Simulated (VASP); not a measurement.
# SnBi2O (Cmmm) in VASP: further runs

Runs on SnBi2O. Level: PBE. Tasks: single point, relaxation of cell and atoms.

Program: VASP 6.6.1. These are calculated values, not measurements. Logs are shortened: lines on timing, memory, paths and dates and some standing lists are left out, and cuts for length are marked.

**1. The cell of the first run**

Symmetry: Cmmm, No. 65, orthorhombic system. Conventional cell: a = 4.229 Å, b = 5.422 Å, c = 8.031 Å, α = 90.00°, β = 90.00°, γ = 90.00°. Sn (site symmetry mmm) has 8 Bi at 3.22 to 3.64 Å and 6 Sn at 3.44 to 4.23 Å and 2 O at 4.02 Å within 4.3 Å. Bi (site symmetry mm2) has 4 O at 2.65 to 3.14 Å and 5 Bi at 3.18 to 3.44 Å and 4 Sn at 3.22 to 3.64 Å within 3.7 Å. O (site symmetry mmm) has 8 Bi at 2.65 to 3.14 Å and 4 O at 3.44 Å within 3.5 Å.

The cell was generated, and may not be a known phase.

**2. Single point, PBE**

The input, INCAR:

```
SYSTEM = SnBi2O
  ALGO = Normal
  EDIFF = 1E-7
  ENCUT = 520
  GGA = PE
  ISIF = 2
  ISMEAR = 0
  LASPH = .TRUE.
  LCHARG = .FALSE.
  LREAL = .FALSE.
  LWAVE = .FALSE.
  NBANDS = 33
  NELM = 60
  PREC = Accurate
  SIGMA = 0.1
```

The input, KPOINTS:

```
k-points
0
G
  4 4 4
  0 0 0
```

The input, POSCAR:

```
SnBi2O
1.0
    2.1147187721     -2.7108701761      0.0000000000
    2.1147187721      2.7108701761      0.0000000000
    0.0000000000      0.0000000000      8.0311714998
Sn Bi O
1 2 1
Direct
    0.0000000000      0.0000000000      0.0000000000
    0.5000000000      0.5000000000      0.6978854287
    0.5000000000      0.5000000000      0.3021145713
    0.0000000000      0.0000000000      0.5000000000
```

Potentials or basis: VASP PAW PBE potentials, release 64 (Sn_d, Bi_d, O).

The run is started by

```
$ cat potpaw_PBE.64/Sn_d/POTCAR potpaw_PBE.64/Bi_d/POTCAR potpaw_PBE.64/O/POTCAR > POTCAR
$ mpirun -np 1 vasp_std > vasp.out
```

OUTCAR:

```text
SYSTEM = SnBi2O
   EDIFF = 1E-7
   ENCUT = 520
   GGA = PE
   ISIF = 2
   ISMEAR = 0
   LASPH = .TRUE.
   LREAL = .FALSE.
   NELM = 60
   PREC = Accurate

 ion  position               nearest neighbor table
   1  0.000  0.000  0.000-   2 3.22   3 3.22   2 3.22   3 3.22   2 3.64   3 3.64   2 3.64   3 3.64

   2  0.500  0.500  0.698-   4 2.65   4 2.65   3 3.18   1 3.22   1 3.22   1 3.64   1 3.64
   3  0.500  0.500  0.302-   4 2.65   4 2.65   2 3.18   1 3.22   1 3.22   1 3.64   1 3.64
   4  0.000  0.000  0.500-   2 2.65   3 2.65   2 2.65   3 2.65

  LATTYP: Found a base centered orthorhombic cell.
 ALAT       =     4.2294375442
 B/A-ratio  =     1.2819057606
 C/A-ratio  =     1.8988745940

  Lattice vectors:

 A1 = (   2.1147187721,  -2.7108701761,   0.0000000000)
 A2 = (   2.1147187721,   2.7108701761,   0.0000000000)
 A3 = (   0.0000000000,   0.0000000000,   8.0311714998)

Analysis of symmetry for initial positions (statically):
=====================================================================
 Subroutine PRICEL returns:
 Original cell was already a primitive cell.

 Routine SETGRP: Setting up the symmetry group for a
 base centered orthorhombic supercell.

 Subroutine GETGRP returns: Found  8 space group operations
 (whereof  8 operations were pure point group operations)
 out of a pool of  8 trial point group operations.

The static configuration has the point symmetry D_2h.

Analysis of symmetry for dynamics (positions and initial velocities):
=====================================================================
 Subroutine PRICEL returns:
 Original cell was already a primitive cell.

 Routine SETGRP: Setting up the symmetry group for a
 base centered orthorhombic supercell.

 Subroutine GETGRP returns: Found  8 space group operations
 (whereof  8 operations were pure point group operations)
 out of a pool of  8 trial point group operations.

The dynamic configuration has the point symmetry D_2h.

 Subroutine INISYM returns: Found  8 space group operations
 (whereof  8 operations are pure point group operations),
 and found     1 'primitive' translations

----------------------------------------------------------------------------------------

                                     Primitive cell

  volume of cell :      92.0810

  direct lattice vectors                    reciprocal lattice vectors
[... 85 lines left out ...]
   ENCUT  =  520.0 eV  38.22 Ry    6.18 a.u.   6.39  6.39 14.93*2*pi/ulx,y,z
   NELM   =     60;   NELMIN=  2; NELMDL= -5     # of ELM steps
   EDIFF  = 0.1E-06   stopping-criterion for ELM
   LREAL  =      F    real-space projection
   EDIFFG = 0.1E-05   stopping-criterion for IOM
   NSW    =      0    number of steps for IOM
   IBRION =     -1    ionic relax: 0-MD 1-quasi-New 2-CG
   NFREE  =      0    steps in history (QN), initial steepest desc. (CG)
   ISIF   =      2    stress and relaxation
   ISYM   =      2    0-nonsym 1-usesym 2-fastsym
   POTIM  = 0.5000    time-step for ionic-motion
   TEBEG  =    0.0;   TEEND  =   0.0 temperature during run
   PSTRESS=    0.0 pullay stress
   NELECT =      50.0000    total number of electrons
   NUPDOWN=      -1.0000    fix difference up-down
   EMIN   =  10.00;   EMAX   =-10.00  energy-range for DOS
   EFERMI =   0.00;   METHOD = LEGACY
   ISMEAR =     0;   SIGMA  =   0.10  broadening in eV -4-tet -1-fermi 0-gaus
   EFERMI_NEDOS =   21; number of points for ismear=-14 and -15
   IALGO  =     38    algorithm
   IMIX   =      4    mixing-type and parameters
     AMIX     =   0.40;   BMIX     =  1.00
     AMIX_MAG =   1.60;   BMIX_MAG =  1.00
  volume/ion in A,a.u.               =      23.02       155.35
  Fermi-wavevector in a.u.,A,eV,Ry     =   1.335595  2.523908 24.270260  1.783814
  Thomas-Fermi vector in A             =   2.464287
   LORBIT       =      0    0 simple, 1 ext, 2 COOP (PROOUT), +10 PAW based schemes
   GGA     = PE    functional components
   LHFCALC =     F    Hartree Fock is set to
   AEXX    =    0.0000 exact exchange contribution
   IVDW    =     0    specifies the selected vdW correction
   LEPSILON=     F    determine dielectric tensor
   LRPA    =     F    only Hartree local field effects (RPA)
 non-spin polarized calculation
 Gauss-broadening in eV      SIGMA  =   0.10
  energy-cutoff  :      520.00
  volume of cell :       92.08
 maximum number of plane-waves:      2498
 NGX is ok and might be reduce to    28

 number of electron      50.0000020 magnetization

 Free energy of the ion-electron system (eV)
  ---------------------------------------------------
  ext. energy  EPLUGINS =         0.00000000
  ---------------------------------------------------
  free energy    TOTEN  =       -16.84509582 eV

  energy without entropy =      -16.83420376  energy(sigma->0) =      -16.83964979

 E-fermi :   8.2629     XC(G=0): -10.6741

 val. band max:        8.2390659138   @ k =   0.2500   0.2500   0.5000
 cond. band min:       8.2835578488   @ k =   0.5000   0.2500   0.2500
 fundamental gap:      0.0444919350
 Fermi energy:         8.2628524340

 k-point     1 :       0.0000    0.0000    0.0000
  band No.  band energies     occupation
      1     -15.1878      2.00000
      2     -15.1377      2.00000
      3     -15.1295      2.00000
      4     -15.0316      2.00000
      5     -15.0197      2.00000
      6     -15.0147      2.00000
[... 745 lines left out ...]
     32      14.5850      0.00000
     33      14.9513      0.00000

------------------------ aborting loop because EDIFF is reached ----------------------------------------

  FORCE on cell =-STRESS in cart. coord.  units (eV):
  Direction    XX          YY          ZZ          XY          YZ          ZX
  --------------------------------------------------------------------------------------
  -------------------------------------------------------------------------------------
  Total       -0.0653102      0.0660952      0.1071521      0.0000000      0.0000000      0.0000000
  in kB       -1.1363737      1.1500336      1.8644083      0.0000000      0.0000000      0.0000000
  external PRESSURE =       0.6260227 kB  Pullay stress =       0.0000000 kB

 VOLUME and BASIS-vectors are now :
 -----------------------------------------------------------------------------
  energy-cutoff  :      520.00
  volume of cell :       92.08
      direct lattice vectors                 reciprocal lattice vectors
     2.114718772 -2.710870176  0.000000000     0.236438058 -0.184442621  0.000000000
     2.114718772  2.710870176  0.000000000     0.236438058  0.184442621  0.000000000
     0.000000000  0.000000000  8.031171500     0.000000000  0.000000000  0.124514836

 POSITION                                       TOTAL-FORCE (eV/Angst)
 -----------------------------------------------------------------------------------
      0.00000      0.00000      0.00000        -0.000000      0.000000      0.000000
      2.11472      0.00000      5.60484        -0.000000      0.000000     -0.006813
      2.11472      0.00000      2.42633         0.000000      0.000000      0.006813
      0.00000      0.00000      4.01559        -0.000000      0.000000      0.000000
 -----------------------------------------------------------------------------------
    total drift:                                0.000000      0.000000      0.000000

  FREE ENERGIE OF THE ION-ELECTRON SYSTEM (eV)
  ---------------------------------------------------
  free  energy   TOTEN  =       -16.8450958193 eV

  energy  without entropy=      -16.8342037649  energy(sigma->0) =      -16.83964979
```

OSZICAR:

```text
N       E                     dE             d eps       ncg     rms          rms(c)
DAV:   1     0.574568540703E+03    0.57457E+03   -0.25386E+04  1395   0.210E+03
DAV:   2     0.591949299402E+02   -0.51537E+03   -0.49857E+03  1426   0.548E+02
DAV:   3    -0.154282079747E+02   -0.74623E+02   -0.72722E+02  1709   0.202E+02
DAV:   4    -0.191497349296E+02   -0.37215E+01   -0.36968E+01  1551   0.479E+01
DAV:   5    -0.192976413473E+02   -0.14791E+00   -0.14788E+00  1945   0.912E+00    0.951E+00
DAV:   6    -0.182319782497E+02    0.10657E+01   -0.14172E+01  1943   0.232E+01    0.105E+01
DAV:   7    -0.168677065781E+02    0.13643E+01   -0.74091E+00  1690   0.940E+00    0.177E+00
DAV:   8    -0.168724336778E+02   -0.47271E-02   -0.67545E-01  1439   0.338E+00    0.108E+00
DAV:   9    -0.168635342048E+02    0.88995E-02   -0.15404E-01  1903   0.226E+00    0.113E+00
DAV:  10    -0.168441922011E+02    0.19342E-01   -0.65933E-02  1844   0.131E+00    0.127E-01
DAV:  11    -0.168450343820E+02   -0.84218E-03   -0.84495E-03  1503   0.435E-01    0.645E-02
DAV:  12    -0.168450995438E+02   -0.65162E-04   -0.39214E-04  1834   0.124E-01    0.201E-02
DAV:  13    -0.168451010823E+02   -0.15385E-05   -0.63659E-05  1821   0.493E-02    0.141E-02
DAV:  14    -0.168450958371E+02    0.52452E-05   -0.15689E-05  1952   0.269E-02    0.192E-03
DAV:  15    -0.168450958782E+02   -0.41075E-07   -0.23218E-06  1410   0.805E-03    0.186E-03
DAV:  16    -0.168450958193E+02    0.58898E-07   -0.14424E-07   950   0.235E-03
   1 F= -.16845096E+02 E0= -.16839650E+02  d E =-.108921E-01
```

Run time: 82 s. Hardware: 1 thread of AMD EPYC 7R43 (Zen 3), shared host; peak memory 0.19 GiB.

Results:

```
Free energy            : -16.8451 eV
Pressure               : 0.1 GPa
Largest force          : 0.007 eV/Å
Band gap on the k mesh : zero (bands 25 and 26 overlap by 4.22 eV)
```

Forces on the atoms (eV/Å):
```
Sn   0.000  0.000  0.000
Bi   0.000  0.000 -0.007
Bi   0.000  0.000  0.007
O    0.000  0.000  0.000
```

Stress tensor (GPa, compression positive):
```
-0.11  0.00  0.00
 0.00  0.12  0.00
 0.00  0.00  0.19
```

Levels at points of the mesh, in eV from the Fermi level:
| k point | band 21 | band 22 | band 23 | band 24 | band 25 | band 26 | band 27 | band 28 | band 29 | band 30 |
| --- | --- | --- | --- | --- | --- | --- | --- | --- | --- | --- |
| (0.00, 0.00, 0.00) | -3.44 | -2.12 | -0.62 | -0.51 | 2.02 | 2.76 | 2.80 | 3.95 | 5.51 | 5.58 |
| (0.50, 0.00, 0.00) | -5.45 | -2.39 | -2.10 | -1.65 | -1.53 | 1.24 | 2.39 | 2.48 | 2.79 | 4.17 |
| (0.50, 0.50, 0.00) | -4.80 | -3.21 | -3.01 | -2.76 | -1.35 | -1.01 | -0.81 | 0.45 | 0.62 | 2.67 |
| (0.00, 0.00, 0.50) | -3.43 | -2.27 | -2.12 | 1.49 | 3.03 | 3.37 | 3.67 | 3.78 | 3.82 | 5.67 |
| (0.50, 0.00, 0.50) | -4.26 | -4.21 | -3.37 | -2.38 | 0.23 | 0.76 | 1.42 | 3.27 | 3.91 | 4.06 |
| (0.50, 0.50, 0.50) | -4.70 | -4.46 | -2.80 | -2.30 | -1.53 | -1.01 | -0.57 | 0.62 | 1.70 | 1.73 |

Caveat: the k points lie up to 0.47 Å⁻¹ apart, too coarse for converged energies and pressures of a metal; spin-orbit coupling is left out, which moves the levels of the heavy elements.

(Part 1 of 2 ends here.)

The gap in the log of VASP goes by the Fermi energy; the results here count the filled bands.